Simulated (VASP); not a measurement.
# Zn15O16 (a cell with a defect) in VASP: further runs

Runs on Zn15O16 (a cell with a defect). Level: PBE. Tasks: single point.

Everything below comes from runs of VASP 6.6.1. Logs are shortened: lines on timing, memory, paths and dates and some standing lists are left out, and cuts for length are marked.

## 1. The cell of the first run

The cell holds a defect, 31 atoms: a = 6.559 Å, b = 6.559 Å, c = 10.586 Å, α = 90.00°, β = 90.00°, γ = 120.00°.

## 2. Single point, PBE

INCAR

```
  ALGO = Normal
  EDIFF = 1E-6
  ENCUT = 520
  GGA = PE
  GGA_COMPAT = F
  ISIF = 2
  ISMEAR = -1
  LASPH = T
  LCHARG = F
  LREAL = Auto
  LWAVE = F
  NBANDS = 159
  NELECT = 278.0
  NELM = 120
  PREC = Accurate
  SIGMA = 0.01
```

KPOINTS

```
k-points
0
Gamma
  1 1 1
```

POSCAR

```
Zn15O16
1.0
    6.5588355045      0.0000000000      0.0000000000
   -3.2794177522      5.6801181661      0.0000000000
    0.0000000000      0.0000000000     10.5863357400
Zn O
15 16
Direct
    0.3452502817      0.1730733090      0.2543882977
    0.1686795202      0.3361042121      0.0057363829
    0.3276986322      0.1642368459      0.7503374624
    0.1624109694      0.3235523556      0.4917893722
    0.3344672647      0.6676627573      0.2580321092
    0.1686960566      0.8334399263      0.0057313633
    0.3344707171      0.6676580132      0.7441319441
    0.1624047481      0.8397209429      0.4917811525
    0.8290590751      0.1730702139      0.2544107772
    0.6677928957      0.3343495888     -0.0218210814
    0.8378621579      0.1643443049      0.7503117140
    0.8290944622      0.6569215403      0.2543551810
    0.6660206650      0.8334684094      0.0057307615
    0.8378286469      0.6744539497      0.7503490954
    0.6785761536      0.8396799691      0.4917861371
    0.3238952420      0.1623806129      0.4334514300
    0.1704637895      0.3397012767      0.1905314462
    0.3174931107      0.1591745561      0.9426849107
    0.1669278159      0.3324819859      0.6839591847
    0.3344641204      0.6676564631      0.4438666942
    0.1705126904      0.8316644628      0.1905233258
    0.3344667710      0.6676646261      0.9324893161
    0.1668344698      0.8352063506      0.6839495769
    0.8397494068      0.1623491145      0.4334738939
    0.6678025246      0.3343499791      0.1716247262
    0.8429477644      0.1592001445      0.9426617582
    0.6677860554      0.3343767753      0.7664696225
    0.8397618956      0.6782297413      0.4334143601
    0.6624201007      0.8316641871      0.1905233329
    0.8429557917      0.6846560427      0.9426925435
    0.6696535928      0.8352954891      0.6839544295
```

Potentials or basis: VASP PAW PBE potentials, release 64 (Zn, O).

Started as:

```
> cat potpaw_PBE.64/Zn/POTCAR potpaw_PBE.64/O/POTCAR > POTCAR
> mpirun -np 1 vasp_gam > vasp.out
```

OUTCAR:

```text
EDIFF = 1E-6
   ENCUT = 520
   GGA = PE
   ISIF = 2
   ISMEAR = -1
   LASPH = T
   LREAL = Auto
   NELECT = 278.0
   NELM = 120
   PREC = Accurate

 ion  position               nearest neighbor table
   1  0.345  0.173  0.254-  16 1.90  25 2.03  21 2.05  17 2.05
   2  0.169  0.336  0.006-  17 1.96  18 1.97  26 1.97  22 2.04
   3  0.328  0.164  0.750-  27 1.94  19 2.00  23 2.00  18 2.04
   4  0.162  0.324  0.492-  24 1.93  16 1.93  20 2.02  19 2.04
   5  0.334  0.668  0.258-  20 1.97  29 2.00  17 2.00  21 2.00
   6  0.169  0.833  0.006-  21 1.96  18 1.97  30 1.97  22 2.04
   7  0.334  0.668  0.744-  22 1.99  19 2.01  31 2.01  23 2.01
   8  0.162  0.840  0.492-  16 1.93  28 1.93  20 2.02  23 2.03
   9  0.829  0.173  0.254-  24 1.90  25 2.03  17 2.05  29 2.05
  10  0.668  0.334  0.978-  18 2.02  30 2.02  26 2.02  25 2.05  27 2.24
  11  0.838  0.164  0.750-  27 1.94  31 2.00  19 2.00  26 2.04
  12  0.829  0.657  0.254-  28 1.90  25 2.03  29 2.05  21 2.05
  13  0.666  0.833  0.006-  29 1.96  30 1.97  26 1.97  22 2.04
  14  0.838  0.674  0.750-  27 1.94  23 2.00  31 2.00  30 2.04
  15  0.679  0.840  0.492-  24 1.93  28 1.93  20 2.02  31 2.03
  16  0.324  0.162  0.433-   1 1.90   8 1.93   4 1.93
  17  0.170  0.340  0.191-   2 1.96   5 2.00   1 2.05   9 2.05
  18  0.317  0.159  0.943-   6 1.97   2 1.97  10 2.02   3 2.04
  19  0.167  0.332  0.684-   3 2.00  11 2.00   7 2.01   4 2.04
  20  0.334  0.668  0.444-   5 1.97   4 2.02  15 2.02   8 2.02
  21  0.171  0.832  0.191-   6 1.96   5 2.00  12 2.05   1 2.05
  22  0.334  0.668  0.932-   7 1.99   6 2.04  13 2.04   2 2.04
  23  0.167  0.835  0.684-  14 2.00   3 2.00   7 2.01   8 2.03
  24  0.840  0.162  0.433-   9 1.90   4 1.93  15 1.93
  25  0.668  0.334  0.172-  12 2.03   1 2.03   9 2.03  10 2.05
  26  0.843  0.159  0.943-  13 1.97   2 1.97  10 2.02  11 2.04
  27  0.668  0.334  0.766-  14 1.94   3 1.94  11 1.94  10 2.24
  28  0.840  0.678  0.433-  12 1.90  15 1.93   8 1.93
  29  0.662  0.832  0.191-  13 1.96   5 2.00  12 2.05   9 2.05
  30  0.843  0.685  0.943-   6 1.97  13 1.97  10 2.02  14 2.04
  31  0.670  0.835  0.684-  14 2.00  11 2.00   7 2.01  15 2.03

  LATTYP: Found a hexagonal cell.
 ALAT       =     6.5588355045
 C/A-ratio  =     1.6140572107

  Lattice vectors:

 A1 = (   6.5588355045,   0.0000000000,   0.0000000000)
 A2 = (  -3.2794177522,   5.6801181661,   0.0000000000)
 A3 = (   0.0000000000,   0.0000000000,  10.5863357400)

Analysis of symmetry for initial positions (statically):
=====================================================================
 Subroutine PRICEL returns:
 Original cell was already a primitive cell.

 Routine SETGRP: Setting up the symmetry group for a
 hexagonal supercell.

 Subroutine GETGRP returns: Found  1 space group operations
 (whereof  1 operations were pure point group operations)
 out of a pool of 24 trial point group operations.

The static configuration has the point symmetry C_1 .

Analysis of symmetry for dynamics (positions and initial velocities):
=====================================================================
 Subroutine PRICEL returns:
 Original cell was already a primitive cell.

 Routine SETGRP: Setting up the symmetry group for a
 hexagonal supercell.

 Subroutine GETGRP returns: Found  1 space group operations
 (whereof  1 operations were pure point group operations)
 out of a pool of 24 trial point group operations.

The dynamic configuration has the point symmetry C_1 .

 Subroutine INISYM returns: Found  1 space group operations
 (whereof  1 operations are pure point group operations),
 and found     1 'primitive' translations

----------------------------------------------------------------------------------------

                                     Primitive cell

  volume of cell :     394.3935

  direct lattice vectors                    reciprocal lattice vectors
     6.558835505  0.000000000  0.000000000     0.152466089  0.088026338  0.000000000
    -3.279417752  5.680118166  0.000000000     0.000000000  0.176052675  0.000000000
     0.000000000  0.000000000 10.586335740     0.000000000  0.000000000  0.094461391

  length of vectors
     6.558835505  6.558835504 10.586335740     0.176052675  0.176052675  0.094461391

  position of ions in fractional coordinates (direct lattice)
     0.345250282  0.173073309  0.254388298
     0.168679520  0.336104212  0.005736383
     0.327698632  0.164236846  0.750337462
     0.162410969  0.323552356  0.491789372
     0.334467265  0.667662757  0.258032109
     0.168696057  0.833439926  0.005731363
[... 23 lines left out ...]
     0.842955792  0.684656043  0.942692544
     0.669653593  0.835295489  0.683954429

  ion indices of the primitive-cell ions
   primitive index   ion index
                 1           1
                 2           2
                 3           3
                 4           4
                 5           5
                 6           6
[... 23 lines left out ...]
                30          30
                31          31

----------------------------------------------------------------------------------------

 KPOINTS: k-points

Automatic generation of k-mesh.
 Grid dimensions read from file:
 generate k-points for:    1    1    1

 Generating k-lattice:

  Cartesian coordinates                     Fractional coordinates (reciprocal lattice)
     0.152466089  0.088026338  0.000000000     1.000000000  0.000000000  0.000000000
     0.000000000  0.176052675  0.000000000     0.000000000  1.000000000  0.000000000
     0.000000000  0.000000000  0.094461391     0.000000000  0.000000000  1.000000000

  Length of vectors
     0.176052675  0.176052675  0.094461391

  Shift w.r.t. Gamma in fractional coordinates (k-lattice)
     0.000000000  0.000000000  0.000000000

 Subroutine IBZKPT returns following result:
 ===========================================

 Found      1 irreducible k-points:

 Following reciprocal coordinates:
            Coordinates               Weight
  0.000000  0.000000  0.000000      1.000000
   k-points           NKPTS =      1   k-points in BZ     NKDIM =      1   number of bands    NBANDS=    159
   number of dos      NEDOS =    301   number of ions     NIONS =     31
   total plane-waves  NPLWV = 200000
   dimension x,y,z NGX =    50 NGY =   50 NGZ =   80
   dimension x,y,z NGXF=   100 NGYF=  100 NGZF=  160
   ions per type =              15  16
   NGX,Y,Z   is equivalent  to a cutoff of  12.67, 12.67, 12.56 a.u.
   NGXF,Y,Z  is equivalent  to a cutoff of  25.35, 25.35, 25.13 a.u.
 SYSTEM =  unknown system
   PREC   = accura    normal or accurate (medium, high low for compatibility)
   ISTART =      0    job   : 0-new  1-cont  2-samecut
   ICHARG =      2    charge: 1-file 2-atom 10-const
   ISPIN  =      1    spin polarized calculation?
   LNONCOLLINEAR =      F non collinear calculations
   LSORBIT =      F    spin-orbit coupling
   LASPH  =      T    aspherical Exc in radial PAW
   ENCUT  =  520.0 eV  38.22 Ry    6.18 a.u.  12.20 12.20 19.68*2*pi/ulx,y,z
   NELM   =    120;   NELMIN=  2; NELMDL= -5     # of ELM steps
   EDIFF  = 0.1E-05   stopping-criterion for ELM
   LREAL  =      T    real-space projection
   EDIFFG = 0.1E-04   stopping-criterion for IOM
   NSW    =      0    number of steps for IOM
   IBRION =     -1    ionic relax: 0-MD 1-quasi-New 2-CG
   NFREE  =      0    steps in history (QN), initial steepest desc. (CG)
   ISIF   =      2    stress and relaxation
   ISYM   =      2    0-nonsym 1-usesym 2-fastsym
   POTIM  = 0.5000    time-step for ionic-motion
   TEBEG  =    0.0;   TEEND  =   0.0 temperature during run
   PSTRESS=    0.0 pullay stress
   NELECT =     278.0000    total number of electrons
   NUPDOWN=      -1.0000    fix difference up-down
   EMIN   =  10.00;   EMAX   =-10.00  energy-range for DOS
   EFERMI =   0.00;   METHOD = LEGACY
   ISMEAR =    -1;   SIGMA  =   0.01  broadening in eV -4-tet -1-fermi 0-gaus
   EFERMI_NEDOS =   21; number of points for ismear=-14 and -15
   IALGO  =     38    algorithm
   IMIX   =      4    mixing-type and parameters
     AMIX     =   0.40;   BMIX     =  1.00
     AMIX_MAG =   1.60;   BMIX_MAG =  1.00
  volume/ion in A,a.u.               =      12.72        85.85
  Fermi-wavevector in a.u.,A,eV,Ry     =   1.456956  2.753248 28.881379  2.122721
  Thomas-Fermi vector in A             =   2.573814
   LORBIT       =      0    0 simple, 1 ext, 2 COOP (PROOUT), +10 PAW based schemes
   GGA     = PE    functional components
   LHFCALC =     F    Hartree Fock is set to
   AEXX    =    0.0000 exact exchange contribution
   IVDW    =     0    specifies the selected vdW correction
   LEPSILON=     F    determine dielectric tensor
   LRPA    =     F    only Hartree local field effects (RPA)
 non-spin polarized calculation
  energy-cutoff  :      520.00
  volume of cell :      394.39
 maximum number of plane-waves:      5306
 NGX is ok and might be reduce to    50
   NGX = 25   NGY = 25   NGZ = 39

 number of electron     278.0000067 magnetization

 Free energy of the ion-electron system (eV)
  ---------------------------------------------------
  ext. energy  EPLUGINS =         0.00000000
  ---------------------------------------------------
  free energy    TOTEN  =      -129.55559786 eV

  energy without entropy =     -129.55555283  energy(sigma->0) =     -129.55557534

 E-fermi :   1.5214     XC(G=0): -10.4770

 val. band max:        1.4230947994   @ k =   0.0000   0.0000   0.0000
 cond. band min:       1.6127699354   @ k =   0.0000   0.0000   0.0000
 fundamental gap:      0.1896751360
 Fermi energy:         1.5213773647

 k-point     1 :       0.0000    0.0000    0.0000
  band No.  band energies     occupation
      1     -17.1292      2.00000
      2     -16.7851      2.00000
      3     -16.6323      2.00000
      4     -16.5259      2.00000
      5     -16.5259      2.00000
      6     -16.4897      2.00000
[... 143 lines left out ...]
    150       6.6897      0.00000
    151       6.6900      0.00000
 [bands above 151 left out]

------------------------ aborting loop because EDIFF is reached ----------------------------------------

  FORCE on cell =-STRESS in cart. coord.  units (eV):
  Direction    XX          YY          ZZ          XY          YZ          ZX
  --------------------------------------------------------------------------------------
  -------------------------------------------------------------------------------------
  Total       24.3157549     24.3214418     12.3335474     -0.0016041     -0.0024219      0.0026604
  in kB       98.7798964     98.8029988     50.1035869     -0.0065164     -0.0098385      0.0108077
  external PRESSURE =      82.5621607 kB  Pullay stress =       0.0000000 kB

 VOLUME and BASIS-vectors are now :
 -----------------------------------------------------------------------------
  energy-cutoff  :      520.00
  volume of cell :      394.39
      direct lattice vectors                 reciprocal lattice vectors
     6.558835505  0.000000000  0.000000000     0.152466089  0.088026338  0.000000000
    -3.279417752  5.680118166  0.000000000     0.000000000  0.176052675  0.000000000
     0.000000000  0.000000000 10.586335740     0.000000000  0.000000000  0.094461391

 POSITION                                       TOTAL-FORCE (eV/Angst)
 -----------------------------------------------------------------------------------
      1.69686      0.98308      2.69304         0.008070      0.004833     -0.037855
      0.00412      1.90911      0.06073        -0.000253      0.021930     -0.006797
      1.61072      0.93288      7.94332        -0.020290     -0.011245     -0.019309
      0.00416      1.83782      5.20625         0.000422      0.027443      0.020825
      0.00417      3.79240      2.73161        -0.000555      0.000447     -0.004791
     -1.62675      4.73404      0.06067         0.018975     -0.010431     -0.006287
[... 23 lines left out ...]
      3.28354      3.88893      9.97966        -0.000058     -0.008842     -0.008265
      1.65286      4.74458      7.24057        -0.003183     -0.000870     -0.013413
 -----------------------------------------------------------------------------------
    total drift:                               -0.009200     -0.019054      0.009527

  FREE ENERGIE OF THE ION-ELECTRON SYSTEM (eV)
  ---------------------------------------------------
  free  energy   TOTEN  =      -129.5555978586 eV

  energy  without entropy=     -129.5555528299  energy(sigma->0) =     -129.55557534
```

It took 2.5 min on 1 thread of Intel Xeon Platinum 8559C (Emerald Rapids), shared host; peak memory 0.43 GiB.

What came out:

```yaml
Free_energy: -129.5556 eV
Largest_force: 0.079 eV/Å
```

Forces on the atoms (eV/Å):
```
Zn   0.008  0.005 -0.038
Zn   0.000  0.022 -0.007
Zn  -0.020 -0.011 -0.019
Zn   0.000  0.027  0.021
Zn  -0.001  0.000 -0.005
Zn   0.019 -0.010 -0.006
Zn   0.000  0.000 -0.007
Zn   0.023 -0.013  0.021
Zn  -0.007  0.006 -0.039
Zn   0.001  0.000  0.005
Zn   0.020 -0.012 -0.019
Zn   0.000 -0.009 -0.039
Zn  -0.019 -0.010 -0.007
Zn   0.000  0.023 -0.020
Zn  -0.023 -0.013  0.022
O    0.056  0.031  0.046
O    0.000 -0.008  0.014
O    0.006  0.003 -0.010
O   -0.002  0.005 -0.014
O   -0.002 -0.002  0.041
O   -0.007  0.002  0.013
O    0.001  0.001  0.012
O    0.005 -0.001 -0.014
O   -0.056  0.032  0.046
O    0.000  0.000 -0.031
O   -0.007  0.003 -0.008
O    0.000 -0.002  0.005
O    0.000 -0.064  0.047
O    0.007  0.004  0.012
O    0.000 -0.009 -0.008
O   -0.003 -0.001 -0.013
```

Levels at points of the mesh, in eV from the Fermi level:
| k point | band 136 | band 137 | band 138 | band 139 | band 140 | band 141 | band 142 | band 143 |
| --- | --- | --- | --- | --- | --- | --- | --- | --- |
| (0.00, 0.00, 0.00) | -0.94 | -0.81 | -0.10 | -0.10 | 0.09 | 2.52 | 2.97 | 4.45 |

Caveat: the k points lie up to 1.11 Å⁻¹ apart, too coarse for converged energies, forces and pressures; the cell carries a net charge on a neutralising background, which shifts energy and pressure; the cell is charged against a uniform background, so pressure and absolute levels hang on convention.

## 3. Single point, PBE

INCAR

```
  PREC = Accurate
  ENCUT = 520
  EDIFF = 1E-6
  ISMEAR = -1
  SIGMA = 0.01
  LREAL = Auto
  LASPH = True
  NELM = 120
  ALGO = Normal
  ISIF = 2
  LWAVE = False
  LCHARG = False
  GGA = PE
  NELECT = 278.0
  NBANDS = 159
  GGA_COMPAT = False
```

KPOINTS

```
Automatic mesh
0
Gamma
  1 1 1
```

POSCAR

```
Zn15O16
1.0
    6.5588355000      0.0000000000      0.0000000000
   -3.2794177500      5.6801181700      0.0000000000
    0.0000000000      0.0000000000     10.5863357400
Zn O
15 16
Direct
    0.6737026970      0.3369796547      0.5031045589
    0.1726092970      0.3280968902      0.0073550636
    0.3338742027      0.1670860018      0.7308021109
    0.1635569187      0.3370443857      0.5029564865
    0.3229086144      0.6616225873      0.2444872905
    0.1726011758      0.8448152869      0.0073559165
    0.3356803266      0.6679979497      0.7586347313
    0.1635435804      0.8268094704      0.5029560839
    0.8392288727      0.1777837943      0.2443638782
    0.6568030085      0.3285419610      0.0065897196
    0.8332659665      0.1653370957      0.7583184810
    0.8392038220      0.6617028525      0.2443627532
    0.6669869761      0.8336353312      0.0107063275
    0.8332481916      0.6681912276      0.7583179294
    0.6669680134      0.8336240810      0.4968033949
    0.3336110615      0.1669539762      0.5190892511
    0.1622271788      0.3387441095      0.1864554562
    0.3339067268      0.1671087314      0.9241984634
    0.1589172983      0.3424262028      0.6952986489
    0.3318331569      0.6660740079      0.4366748636
    0.1622059632      0.8237991542      0.1864592178
    0.3389785332      0.6696507223      0.9433893269
    0.1589003510      0.8167915981      0.6953007967
    0.8344988687      0.1688516143      0.4365805018
    0.6788552107      0.3395552679      0.1855173752
    0.8313783675      0.1615292335      0.9430822910
    0.6842188795      0.3422391578      0.6954031756
    0.8344806250      0.6659040709      0.4365810904
    0.6669188092      0.8336007634      0.1965472341
    0.8313665538      0.6701177645      0.9430837248
    0.6672743772      0.8337761117      0.6851213772
```

Potentials or basis: VASP PAW PBE potentials, release 64 (Zn, O).

Started as:

```
> cat potpaw_PBE.64/Zn/POTCAR potpaw_PBE.64/O/POTCAR > POTCAR
> mpirun -np 1 vasp_gam > vasp.out
```

Wall time 2.4 min (1 thread of Intel Xeon Platinum 8559C (Emerald Rapids), shared host); peak memory 0.43 GiB.

It converged, with:

| Item | Value |
| --- | --- |
| Free energy | -129.5551 eV |
| Largest force | 0.090 eV/Å |

Forces in eV/Å, atoms in the order of the input:
```
Zn   0.021  0.012 -0.021
Zn   0.007 -0.002 -0.049
Zn   0.000  0.000  0.003
Zn  -0.016  0.009 -0.016
Zn   0.021  0.012  0.023
Zn   0.002  0.007 -0.049
Zn   0.020  0.011 -0.016
Zn   0.000 -0.019 -0.016
Zn   0.003 -0.029  0.027
Zn  -0.010 -0.006 -0.047
Zn  -0.004 -0.022 -0.008
Zn  -0.023  0.017  0.027
Zn   0.003  0.002 -0.003
Zn  -0.021  0.008 -0.008
Zn   0.001  0.001 -0.007
O   -0.002 -0.003  0.007
O    0.054 -0.031  0.045
O    0.003  0.001 -0.022
O    0.006 -0.004 -0.011
O    0.003  0.002 -0.021
O    0.001  0.064  0.045
O   -0.012 -0.007  0.024
O   -0.001  0.007 -0.011
O    0.002 -0.003 -0.018
O   -0.063 -0.036  0.052
O    0.002  0.013  0.021
O   -0.008 -0.004 -0.009
O   -0.001  0.005 -0.018
O    0.004  0.002  0.040
O    0.012 -0.004  0.021
O   -0.004 -0.001  0.015
```

Levels at points of the mesh, in eV from the Fermi level:
```
           k point  band 135  band 136  band 137  band 138  band 139  band 140  band 141  band 142  band 143  band 144
(0.00, 0.00, 0.00)     -0.93     -0.93     -0.81     -0.10     -0.10      0.09      2.52      2.97      4.45      4.68
```

Caveat: the k points lie up to 1.11 Å⁻¹ apart, too coarse for converged energies, forces and pressures; the cell carries a net charge on a neutralising background, which shifts energy and pressure; the cell is charged against a uniform background, so pressure and absolute levels hang on convention.

(Part 1 of 2 ends here.)
